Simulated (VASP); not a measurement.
Wanted: the native input for a VASP 6.6.1 run.

```
Task                   : single point
Functional             : PBE
Potentials or basis    : VASP PAW PBE potentials, release 64 (Er_3, Se), 4f in core
Cutoff                 : 500 eV
k mesh                 : 4 × 4 × 4
Occupations            : gaussian, width 0.1 eV
Spin                   : no spin polarisation
Dipole correction      : no
Further INCAR settings : ALGO = Normal; EDIFF = 1e-06; NBANDS = 29
```

The structure of Er4Se lies in POSCAR:

```
Er4Se
1.0
    4.9030439600      0.0000000000      0.0000000000
    0.0000000000      4.9030439600      0.0000000000
    0.0000000000      0.0000000000      4.9030439600
Er Se
4 1
Direct
    0.5000000000      0.5000000000      0.5000000000
    0.0000000000      0.5000000000      0.5000000000
    0.5000000000      0.0000000000      0.5000000000
    0.5000000000      0.5000000000      0.0000000000
    0.0000000000      0.0000000000      0.0000000000
```

The cell was generated, and may not be a known phase.

These files were run (other wordings do the same):

INCAR

```
PREC = Accurate ; ENCUT = 500
EDIFF = 1E-6 ; ISMEAR = 0
SIGMA = 0.1 ; LREAL = F
LASPH = T ; NELM = 200
ALGO = Normal ; ISIF = 2
LWAVE = F ; LCHARG = F
GGA = PE ; NBANDS = 29
GGA_COMPAT = F ; LMAXMIX = 6
```

KPOINTS

```
regular mesh
0
Gamma
  4 4 4
```

Potentials or basis: VASP PAW PBE potentials, release 64 (Er_3, Se), 4f in core.

The run is started by

```console
$ cat potpaw_PBE.64/Er_3/POTCAR potpaw_PBE.64/Se/POTCAR > POTCAR
$ mpirun -np 1 vasp_std > vasp.out
```

Results of the run:

| Property | Result |
| --- | --- |
| Pressure | 21.4 GPa |
| Band gap on the k mesh | zero (bands 21 and 22 overlap by 2.88 eV) |

Caveat: the cell stands under pressure; spin-orbit coupling is left out, which moves the levels of the heavy elements; the 4f electrons are frozen in the core, so they carry no moment and show no levels; the run has no spin polarisation.

Run time: 18 s on 1 thread of Intel(R) Xeon(R) 6975P-C (Granite Rapids), on a shared host, peak memory 0.21 GiB.
